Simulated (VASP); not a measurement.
Runs of VASP 6.6.1 on Cu. The structure is that of space group Fm-3m (No. 225), or close to it. The cells are those of the table. 

```tsv
task	level	cell	k mesh	cutoff (eV)	gap on the mesh (eV)	pressure (GPa)
relaxation of cell and atoms	PBEsol	relaxed from a = 2.530 Å, angles 60.0°, 1 atom	20 × 20 × 20	600	none	0.0
single point	PBEsol	a = 2.520 Å, angles 60.0°, 1 atom	20 × 20 × 20	520	none	0.8
single point	PBEsol	a = 2.530 Å, angles 60.0°, 1 atom	8 × 8 × 8	520	none	0.0
single point	PBEsol+D4	a = 2.520 Å, angles 60.0°, 1 atom	20 × 20 × 20	520	none	(a)
```

Alike in all rows: potentials or basis VASP PAW PBE potentials, release 64 (Cu); no spin polarisation; smearing gaussian 0.1 eV.

Q: Estimate the missing entries.

A: (a) -3.5.

Caveats: some runs use coarse meshes; the PAW data sets were made with another functional, which shifts forces and pressure a little; the cell stands under tension (at least some runs).

A gap of «none» marks levels without a gap at the run's occupations.

Wall times: PBEsol single point (2 runs), 9.9 to 82 s each; PBEsol+D4 single point, 62 s; PBEsol cell relaxation, 1.8 min. They ran on one MPI rank of Intel Xeon Platinum 8259CL (Skylake/Cascade Lake). Each time covers all that its run computed. The hosts were shared with other jobs.
